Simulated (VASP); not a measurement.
# ZrB2 (P6/mmm) in VASP: relaxation of cell and atoms with PBE

Aim: the relaxation of cell and atoms of ZrB2 with PBE.

Program: VASP 6.6.1. These are calculated values, not measurements. Logs are shortened: lines on timing, memory, paths and dates and some standing lists are left out, and cuts for length are marked.

### Step 1. The cell of the first run

The structure is hexagonal, space group P6/mmm (No. 191). The conventional cell has a = 3.168 Å, b = 3.168 Å, c = 3.552 Å, α = 90.00°, β = 90.00°, γ = 120.00°. Within 3.4 Å of Zr (site symmetry 6/mmm) lie 12 B at 2.55 Å and 6 Zr at 3.17 Å. Within 2.4 Å of B (site symmetry -6m2) lie 3 B at 1.83 Å.

### Step 2. Relaxation of cell and atoms, PBE

The input, INCAR:

```
PREC = Accurate
ENCUT = 600
EDIFF = 1E-6
ISMEAR = 0
SIGMA = 0.1
LREAL = F
LASPH = T
NELM = 80
ALGO = Normal
ISIF = 3
LWAVE = F
LCHARG = F
GGA = PE
IBRION = 2
NSW = 100
EDIFFG = -0.01
```

The input, KPOINTS:

```
regular mesh
0
Gamma
  18 18 14
```

The input, POSCAR:

```
ZrB2
1.0
    3.1675246616      0.0000000000      0.0000000000
   -1.5837623308      2.7431568240      0.0000000000
    0.0000000000      0.0000000000      3.5523880600
Zr B
1 2
Direct
    0.0000000000      0.0000000000      0.0000000000
    0.3333333300      0.6666666700      0.5000000000
    0.6666666700      0.3333333300      0.5000000000
```

Potentials or basis: VASP PAW PBE potentials, release 64 (Zr_sv, B).

The run is started by

```
$ cat potpaw_PBE.64/Zr_sv/POTCAR potpaw_PBE.64/B/POTCAR > POTCAR
$ mpirun -np 1 vasp_std > vasp.out
```

OUTCAR:

```text
PREC = Accurate
   ENCUT = 600
   EDIFF = 1E-6
   ISMEAR = 0
   LREAL = F
   LASPH = T
   NELM = 80
   ISIF = 3
   GGA = PE
   IBRION = 2
   NSW = 100
   EDIFFG = -0.01

 ion  position               nearest neighbor table
   1  0.000  0.000  0.000-   2 2.55   3 2.55   2 2.55   3 2.55   2 2.55   2 2.55   3 2.55   3 2.55
                             3 2.55   3 2.55   2 2.55   2 2.55
   2  0.333  0.667  0.500-   3 1.83   3 1.83   3 1.83   1 2.55   1 2.55   1 2.55   1 2.55   1 2.55
                             1 2.55
   3  0.667  0.333  0.500-   2 1.83   2 1.83   2 1.83   1 2.55   1 2.55   1 2.55   1 2.55   1 2.55
                             1 2.55

  LATTYP: Found a hexagonal cell.
 ALAT       =     3.1675246616
 C/A-ratio  =     1.1215028893

  Lattice vectors:

 A1 = (   3.1675246616,   0.0000000000,   0.0000000000)
 A2 = (  -1.5837623308,   2.7431568240,   0.0000000000)
 A3 = (   0.0000000000,   0.0000000000,   3.5523880600)

Analysis of symmetry for initial positions (statically):
=====================================================================
 Subroutine PRICEL returns:
 Original cell was already a primitive cell.

 Routine SETGRP: Setting up the symmetry group for a
 hexagonal supercell.

 Subroutine GETGRP returns: Found 24 space group operations
 (whereof 24 operations were pure point group operations)
 out of a pool of 24 trial point group operations.

The static configuration has the point symmetry D_6h.

Analysis of symmetry for dynamics (positions and initial velocities):
=====================================================================
 Subroutine PRICEL returns:
 Original cell was already a primitive cell.

 Routine SETGRP: Setting up the symmetry group for a
 hexagonal supercell.

 Subroutine GETGRP returns: Found 24 space group operations
 (whereof 24 operations were pure point group operations)
 out of a pool of 24 trial point group operations.

The dynamic configuration has the point symmetry D_6h.

 Subroutine INISYM returns: Found 24 space group operations
 (whereof 24 operations are pure point group operations),
 and found     1 'primitive' translations

----------------------------------------------------------------------------------------

                                     Primitive cell

  volume of cell :      30.8668

  direct lattice vectors                    reciprocal lattice vectors
     3.167524662  0.000000000  0.000000000     0.315703935  0.182271752  0.000000000
    -1.583762331  2.743156824  0.000000000     0.000000000  0.364543504  0.000000000
     0.000000000  0.000000000  3.552388060     0.000000000  0.000000000  0.281500777

  length of vectors
     3.167524662  3.167524662  3.552388060     0.364543504  0.364543504  0.281500777

  position of ions in fractional coordinates (direct lattice)
     0.000000000  0.000000000  0.000000000
     0.333333330  0.666666670  0.500000000
     0.666666670  0.333333330  0.500000000

  ion indices of the primitive-cell ions
   primitive index   ion index
                 1           1
                 2           2
                 3           3

----------------------------------------------------------------------------------------

 KPOINTS: regular mesh

Automatic generation of k-mesh.
 Grid dimensions read from file:
 generate k-points for:   18   18   14

 Generating k-lattice:

  Cartesian coordinates                     Fractional coordinates (reciprocal lattice)
     0.017539108  0.010126208  0.000000000     0.055555556 -0.000000000  0.000000000
     0.000000000  0.020252417  0.000000000     0.000000000  0.055555556  0.000000000
     0.000000000  0.000000000  0.020107198     0.000000000  0.000000000  0.071428571

  Length of vectors
     0.020252417  0.020252417  0.020107198

  Shift w.r.t. Gamma in fractional coordinates (k-lattice)
     0.000000000  0.000000000  0.000000000

 Subroutine IBZKPT returns following result:
 ===========================================

 Found    296 irreducible k-points:

 Following reciprocal coordinates:
            Coordinates               Weight
  0.000000  0.000000  0.000000      1.000000
  0.055556  0.000000  0.000000      6.000000
  0.111111  0.000000  0.000000      6.000000
  0.166667  0.000000  0.000000      6.000000
  0.222222  0.000000  0.000000      6.000000
  0.277778  0.000000  0.000000      6.000000
[... 16 lines left out ...]
  0.333333  0.111111  0.000000     12.000000
  0.388889  0.111111  0.000000     12.000000
 [... further k-points ...]
   k-points           NKPTS =    296   k-points in BZ     NKDIM =    296   number of bands    NBANDS=     13
   number of dos      NEDOS =    301   number of ions     NIONS =      3
   total plane-waves  NPLWV =  21952
   dimension x,y,z NGX =    28 NGY =   28 NGZ =   28
   dimension x,y,z NGXF=    56 NGYF=   56 NGZF=   56
   ions per type =               1   2
   NGX,Y,Z   is equivalent  to a cutoff of  14.70, 14.70, 13.10 a.u.
   NGXF,Y,Z  is equivalent  to a cutoff of  29.39, 29.39, 26.21 a.u.
 SYSTEM =  unknown system
   PREC   = accura    normal or accurate (medium, high low for compatibility)
   ISTART =      0    job   : 0-new  1-cont  2-samecut
   ICHARG =      2    charge: 1-file 2-atom 10-const
   ISPIN  =      1    spin polarized calculation?
   LNONCOLLINEAR =      F non collinear calculations
   LSORBIT =      F    spin-orbit coupling
   LASPH  =      T    aspherical Exc in radial PAW
   ENCUT  =  600.0 eV  44.10 Ry    6.64 a.u.   6.33  6.33  7.10*2*pi/ulx,y,z
   NELM   =     80;   NELMIN=  2; NELMDL= -5     # of ELM steps
   EDIFF  = 0.1E-05   stopping-criterion for ELM
   LREAL  =      F    real-space projection
   EDIFFG = -.1E-01   stopping-criterion for IOM
   NSW    =    100    number of steps for IOM
   IBRION =      2    ionic relax: 0-MD 1-quasi-New 2-CG
   NFREE  =      1    steps in history (QN), initial steepest desc. (CG)
   ISIF   =      3    stress and relaxation
   ISYM   =      2    0-nonsym 1-usesym 2-fastsym
   POTIM  = 0.5000    time-step for ionic-motion
   TEBEG  =    0.0;   TEEND  =   0.0 temperature during run
   PSTRESS=    0.0 pullay stress
   NELECT =      18.0000    total number of electrons
   NUPDOWN=      -1.0000    fix difference up-down
   EMIN   =  10.00;   EMAX   =-10.00  energy-range for DOS
   EFERMI =   0.00;   METHOD = LEGACY
   ISMEAR =     0;   SIGMA  =   0.10  broadening in eV -4-tet -1-fermi 0-gaus
   EFERMI_NEDOS =   21; number of points for ismear=-14 and -15
   IALGO  =     38    algorithm
   IMIX   =      4    mixing-type and parameters
     AMIX     =   0.40;   BMIX     =  1.00
     AMIX_MAG =   1.60;   BMIX_MAG =  1.00
  volume/ion in A,a.u.               =      10.29        69.43
  Fermi-wavevector in a.u.,A,eV,Ry     =   1.367735  2.584645 25.452408  1.870699
  Thomas-Fermi vector in A             =   2.493761
   LORBIT       =      0    0 simple, 1 ext, 2 COOP (PROOUT), +10 PAW based schemes
   GGA     = PE    functional components
   LHFCALC =     F    Hartree Fock is set to
   AEXX    =    0.0000 exact exchange contribution
   IVDW    =     0    specifies the selected vdW correction
   LEPSILON=     F    determine dielectric tensor
   LRPA    =     F    only Hartree local field effects (RPA)
 conjugate gradient relaxation of ions
 non-spin polarized calculation
 Gauss-broadening in eV      SIGMA  =   0.10
  energy-cutoff  :      600.00
  volume of cell :       30.87
 maximum number of plane-waves:      1046
 NGX is ok and might be reduce to    28

--------------------------------------- Ionic step        1  -------------------------------------------

 number of electron      18.0000000 magnetization

 Free energy of the ion-electron system (eV)
  ---------------------------------------------------
  ext. energy  EPLUGINS =         0.00000000
  ---------------------------------------------------
  free energy    TOTEN  =       -24.97963826 eV

  energy without entropy =      -24.97777414  energy(sigma->0) =      -24.97870620

------------------------ aborting loop because EDIFF is reached ----------------------------------------

  FORCE on cell =-STRESS in cart. coord.  units (eV):
  Direction    XX          YY          ZZ          XY          YZ          ZX
  --------------------------------------------------------------------------------------
  -------------------------------------------------------------------------------------
  Total        0.1062862      0.1062862     -0.1723369      0.0000000      0.0000000      0.0000000
  in kB        5.5169173      5.5169173     -8.9453616      0.0000000      0.0000000      0.0000000
  external PRESSURE =       0.6961577 kB  Pullay stress =       0.0000000 kB
[... 133 lines left out ...]
  energy  without entropy=      -24.9782038765  energy(sigma->0) =      -24.97911580

--------------------------------------- Ionic step        5  -------------------------------------------

 number of electron      18.0000000 magnetization

 Free energy of the ion-electron system (eV)
  ---------------------------------------------------
  ext. energy  EPLUGINS =         0.00000000
  ---------------------------------------------------
  free energy    TOTEN  =       -24.98004030 eV

  energy without entropy =      -24.97821405  energy(sigma->0) =      -24.97912718

 E-fermi :  10.5511     XC(G=0): -12.4250

 val. band max:       10.5234515584   @ k =   0.0556   0.0556   0.2857
 cond. band min:      10.5607539181   @ k =   0.1667   0.1667   0.2143
 fundamental gap:      0.0373023597
 Fermi energy:        10.5510754187

 k-point     1 :       0.0000    0.0000    0.0000
  band No.  band energies     occupation
      1     -38.1638      2.00000
      2     -16.3502      2.00000
      3     -15.7973      2.00000
      4     -15.7973      2.00000
      5      -2.2330      2.00000
      6       7.8724      2.00000
      7       7.8724      2.00000
      8       7.9032      2.00000
      9       8.1158      2.00000
     10      13.8671      0.00000
     11      13.8671      0.00000
     12      14.6241      0.00000
     13      14.6241      0.00000
[... 353 lines left out ...]
 k-point    24 :       0.3889    0.1111    0.0000
  band No.  band energies     occupation
      1     -38.0486      2.00000
      2     -16.6680      2.00000
      3     -16.1778      2.00000
      4     -16.0734      2.00000
      5       1.1646      2.00000
      6       2.6550      2.00000
      7       6.2139      2.00000
      8       6.7699      2.00000
      9       9.0739      2.00000
     10      10.8700      0.00001
     11      13.7996      0.00000
     12      15.0010      0.00000
     13      15.5154      0.00000

 [... further k-points ...]
[... 5 lines left out ...]
  --------------------------------------------------------------------------------------
  -------------------------------------------------------------------------------------
  Total        0.0095246      0.0095246      0.0109975      0.0000000      0.0000000     -0.0000000
  in kB        0.4944145      0.4944145      0.5708721      0.0000000      0.0000000     -0.0000000
  external PRESSURE =       0.5199004 kB  Pullay stress =       0.0000000 kB
[... 18 lines left out ...]
  FREE ENERGIE OF THE ION-ELECTRON SYSTEM (eV)
  ---------------------------------------------------
  free  energy   TOTEN  =       -24.9800403006 eV

  energy  without entropy=      -24.9782140530  energy(sigma->0) =      -24.97912718

 reached required accuracy - stopping structural energy minimisation
```

Run time: 6.7 min. Hardware: 1 thread of AMD EPYC 7R43 (Zen 3), shared host; peak memory 0.25 GiB.

Results:

```
Free energy               : -24.9800 eV
Energy gained by relaxing : 0.1 meV/atom
Ionic steps               : 5
Pressure after relaxing   : 0.1 GPa
Band gap on the k mesh    : zero (bands 9 and 10 overlap by 1.18 eV)
```

The path:
```tsv
step	energy change (eV)	largest force (eV/Å)	pressure (GPa)	volume (Å³)
1	0.0000	0.0000	0.07	30.87
2	-0.0004	0.0000	-0.16	30.89
3	-0.0004	0.0000	-0.15	30.89
4	-0.0004	0.0000	0.17	30.84
5	-0.0004	0.0000	0.05	30.86
```

Final structure:
```
Zr B
1.0
     3.17202    0.00000    0.00000
    -1.58601    2.74705    0.00000
     0.00000    0.00000    3.54212
Zr B
1 2
Direct
  0.00000 0.00000 0.00000
  0.33333 0.66667 0.50000
  0.66667 0.33333 0.50000
```

The gap in the log of VASP goes by the Fermi energy; the results here count the filled bands.